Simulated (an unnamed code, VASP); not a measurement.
**Two plane-wave programs on Ge**

```xyz
2
Lattice="-2.5745 2.5745 1.3974 2.5745 -2.5745 1.3974 2.5745 2.5745 -1.3974" Properties=species:S:1:pos:R:3 pbc="T T T"
Ge    2.5745    0.0000    0.6987
Ge    0.0000    0.0000    1.3974
```

Alike in both runs: task single point; functional PBE; k mesh 8 × 8 × 8; occupations gaussian, width 0.1 eV; no spin polarisation.

|  | VASP | unnamed code |
| --- | --- | --- |
| version | VASP 6.6.1 | unnamed code |
| potentials or method | VASP PAW PBE potentials, release 64 (Ge_d) | scalar-relativistic, plane waves, PAW |
| plane-wave cutoff (eV) | 520 | 420 |
| valence electrons in the cell | 28 | 28 |

The unnamed code gave:

```
gap on the k mesh at the Fermi level (eV)                     : none
pressure (GPa)                                                : 3.0
traceless stress, the component that is largest in VASP (GPa) : 3.20
```

Problem. Which values does VASP return?

Solution. gap on the k mesh at the Fermi level (eV): none; pressure (GPa): 2.9; traceless stress, the component that is largest in VASP (GPa): 3.21.

A gap of «none» marks a metal or a gap that the smearing closes. The functional is the same, so the differences come from potentials, cutoffs and numerics.

How long it took:

|  | VASP | unnamed code |
| --- | --- | --- |
| wall time | not given | 5.5 s |
| run on | 1 core | 4 threads |
| processor | Intel Xeon Platinum 8259CL (Skylake/Cascade Lake) | Intel Xeon at 2.5 GHz (Skylake/Cascade Lake) |
| launch command | `mpirun -np 1 vasp_std > vasp.out` | `dft run input.yaml --threads 4 --pin off --max-ram 10240MiB --backend cpu --events-out ev --progress --plain --runs-dir out` |

Each time is that of a single run on a shared host, so it is rough. A time includes anything else that the run computed. The unnamed code was a development build.
